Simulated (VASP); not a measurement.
A run of VASP 6.6.1 is set up as follows.

INCAR

```
SYSTEM = InGaP2
ALGO     = Normal         ! electronic algorithm
EDIFF    = 1E-6           ! SCF threshold, eV
ENCUT    = 500            ! plane-wave cutoff, eV
GGA      = PE             ! functional
GGA_COMPAT= .False.      
ISIF     = 2              ! what is computed and relaxed
ISMEAR   = 0              ! smearing method
LASPH    = .True.         ! aspherical terms in the spheres
LCHARG   = .True.         ! write CHGCAR
LELF     = .True.         ! ELF
LREAL    = .False.        ! projectors in reciprocal space
LVHAR    = .True.       
LWAVE    = .False.        ! write WAVECAR
NBANDS   = 26             ! bands
NELM     = 120            ! most SCF steps
PREC     = Accurate       ! precision mode
SIGMA    = 0.01           ! smearing width, eV
```

The input KPOINTS:

```
k-points
0
Gamma
  6 6 4
  0 0 0
```

POSCAR

```
InGaP2
1.0
    4.0032359279      0.0000000000      0.0000000000
    0.0000000000      4.0032359279      0.0000000000
    0.0000000000      0.0000000000      5.7014578378
Ga P In
1 2 1
Direct
    0.0000000000      0.0000000000      0.0000000000
    0.0000000000      0.5000000000      0.2291933904
    0.5000000000      0.0000000000      0.7708066096
    0.5000000000      0.5000000000      0.5000000000
```

Potentials or basis: VASP PAW PBE potentials, release 64 (Ga_d, P, In_d).

Run with:

```sh
$ cat potpaw_PBE.64/Ga_d/POTCAR potpaw_PBE.64/P/POTCAR potpaw_PBE.64/In_d/POTCAR > POTCAR
$ mpirun -np 1 vasp_std > vasp.out
```

What does it give for the largest force?

0.030 eV/Å.

Predict the band gap on the k mesh.

0.94 eV, direct.

Forces on the atoms (eV/Å):
```
Ga   0.000  0.000  0.000
P    0.000  0.000 -0.030
P    0.000  0.000  0.030
In   0.000  0.000  0.000
```

Caveat: spin-orbit coupling is left out, which moves the levels of the heavy elements. A k mesh can miss the band edges.

Timing: the PBE single point behind this (4 atoms in its input) took 35 s of wall time on one MPI rank of Intel Xeon 6975P-C (Granite Rapids). The host was shared with other jobs, which can slow a run.
